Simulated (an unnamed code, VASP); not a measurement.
One calculation of ZnS, two programs

```xyz
4
Lattice="3.8448 0.0000 0.0000 -1.9224 3.3297 0.0000 0.0000 0.0000 6.2457" Properties=species:S:1:pos:R:3 pbc="T T T"
Zn    0.0000    2.2198    0.0337
Zn    1.9224    1.1099    3.1565
S     0.0000    2.2198    2.3710
S     1.9224    1.1099    5.4938
```

Change from the starting cell: strain +0.0100 x Voigt [1, 1, 0, 0, 0, 0], atoms carried along.

Alike in both runs: task single point; functional r2SCAN; k mesh 6 × 6 × 4; occupations gaussian, width 0.05 eV; no spin polarisation.

```csv
,VASP,unnamed code
version,VASP 6.6.1,unnamed code
potentials or method,"VASP PAW PBE potentials, release 64 (Zn, S)","scalar-relativistic, plane waves, PAW"
plane-wave cutoff (eV),520,500
valence electrons in the cell,36,36
```

The unnamed code gave:

```
gap on the k mesh at the Fermi level (eV)                     : 2.70
least direct gap on the mesh (eV)                             : 2.70
pressure (GPa)                                                : -1.5
traceless stress, the component that is largest in VASP (GPa) : 0.90
rms of the force components (eV/Å)                            : 0.037
```

Problem. What did VASP give for the same quantities?

Solution. gap on the k mesh at the Fermi level (eV): 2.71; least direct gap on the mesh (eV): 2.71; pressure (GPa): -1.4; traceless stress, the component that is largest in VASP (GPa): 0.90; rms of the force components (eV/Å): 0.031.

VASP's potentials were made for PBE, not for r2SCAN. Atom by atom the forces differ by 0.006 eV/Å (rms over components).

Time and hardware:

|  | VASP | unnamed code |
| --- | --- | --- |
| wall time | not given | 8.3 s |
| run on | 1 core | 1 thread |
| processor | Intel Xeon 6975P-C (Granite Rapids) | Intel Xeon at 2.7 GHz |
| launch command | `mpirun -np 1 vasp_std > vasp.out` | `dft run input.yaml --threads 1 --pin off --max-ram 2560MiB --backend cpu --events-out ev --progress --plain --runs-dir out` |

Each run was timed once on a host shared with other jobs, which can slow it. A time includes anything else that the run computed. The unnamed code was a development build.
